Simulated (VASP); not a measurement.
Input of a VASP 6.6.1 run:

File INCAR:

```
PREC = Accurate
ENCUT = 500
EDIFF = 1E-6
ISMEAR = 0
SIGMA = 0.15
LREAL = False
LASPH = True
NELM = 120
ALGO = Normal
ISIF = 2
LWAVE = False
LCHARG = True
GGA = PE
LELF = True
LVHAR = True
NBANDS = 34
GGA_COMPAT = False
```

File KPOINTS:

```
regular mesh
0
Gamma
  4 4 2
```

Contents of POSCAR:

```
In3B2H3
1.0
    3.8943851730      0.0000000000      0.0000000000
   -1.9471925865      3.3726364919      0.0000000000
    0.0000000000      0.0000000000      8.8341501561
In B H
3 2 3
Direct
    0.3333333333      0.6666666667      0.3000979762
    0.3333333333      0.6666666667      0.6999020238
    0.0000000000      0.0000000000      0.0000000000
    0.6666666667      0.3333333333      0.0000000000
    0.6666666667      0.3333333333      0.5000000000
    0.0916515929      0.9083484071      0.5000000000
    0.0916515929      0.1833031858      0.5000000000
    0.8166968142      0.9083484071      0.5000000000
```

Potentials or basis: VASP PAW PBE potentials, release 64 (In_d, B, H).

Launch:

```sh
$ cat potpaw_PBE.64/In_d/POTCAR potpaw_PBE.64/B/POTCAR potpaw_PBE.64/H/POTCAR > POTCAR
$ mpirun -np 1 vasp_std > vasp.out
```

Question: Estimate the pressure.

Answer: -0.7 GPa.

Question: What does it give for the largest force?

Answer: 0.067 eV/Å.

Stress tensor (GPa, compression positive):
```
-0.73  0.00  0.00
 0.00 -0.73  0.00
 0.00  0.00 -0.53
```

Caveat: the k points lie up to 0.47 Å⁻¹ apart, too coarse for converged energies and pressures of a metal.

The PBE single point behind this (8 atoms in its input) took 80 s of wall time on one MPI rank of Intel Xeon 8259CL. The host was shared with other jobs, which can slow a run.
